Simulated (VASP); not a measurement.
Si6Sn:

```
CELL_PARAMETERS angstrom
0.00000 4.08047 4.08047
4.08047 0.00000 4.08047
4.08047 4.08047 0.00000
ATOMIC_POSITIONS crystal
Si 0.28820 0.71180 0.71180
Si 0.71180 0.28820 0.28820
Si 0.71180 0.28820 0.71180
Si 0.28820 0.71180 0.28820
Si 0.71180 0.71180 0.28820
Si 0.28820 0.28820 0.71180
Sn 0.00000 0.00000 0.00000
```

The cell was generated, and may not be a known phase.

- Program: VASP 6.6.1
- Task: relaxation of cell and atoms
- Functional: PBE
- Potentials or basis: VASP PAW PBE potentials, release 64 (Si, Sn_d)
- Cutoff: 500 eV
- k mesh: 4 × 4 × 4
- Occupations: gaussian, width 0.2 eV
- Spin: no spin polarisation

At the start: pressure 22.7 GPa; volume 19.41 Å³/atom.

Problem. Where does the relaxation end?

Solution. Over 5 steps the energy falls by 600.6 meV/atom and the volume is 28.04 Å³/atom (+44.4 %); space group Fm-3m (No. 225, to 0.1 Å) before and after.

Step by step:
```tsv
step	energy change (eV)	largest force (eV/Å)	pressure (GPa)	volume (Å³)
1	0.0000	3.4378	22.67	135.88
2	-4.1467	0.6189	-1.11	197.37
3	-4.1491	0.6009	-1.36	199.75
4	-4.1882	0.2996	1.12	194.48
5	-4.2043	0.0351	0.20	196.27
```

Final structure:
```
Si Sn
1.0
     0.00000    4.61259    4.61259
     4.61259    0.00000    4.61259
     4.61259    4.61259    0.00000
Si Sn
6 1
Cartesian
  6.3519 4.6126 4.6126
  2.8733 4.6126 4.6126
  4.6126 6.3519 4.6126
  4.6126 2.8733 4.6126
  4.6126 4.6126 6.3519
  4.6126 4.6126 2.8733
  0.0000 0.0000 0.0000
```

Caveat: the volume moved by over 15 % at a fixed basis, so the end points are rough; the relaxation stopped at a loose force limit of 0.08 eV/Å, so its end isn't a converged minimum.

Time and hardware: the PBE cell relaxation behind this (7 atoms in its input) took 2 min of wall time on one MPI rank of Intel Xeon 8481C. The command was `mpirun -np 1 vasp_std > vasp.out`. The host was shared with other jobs.
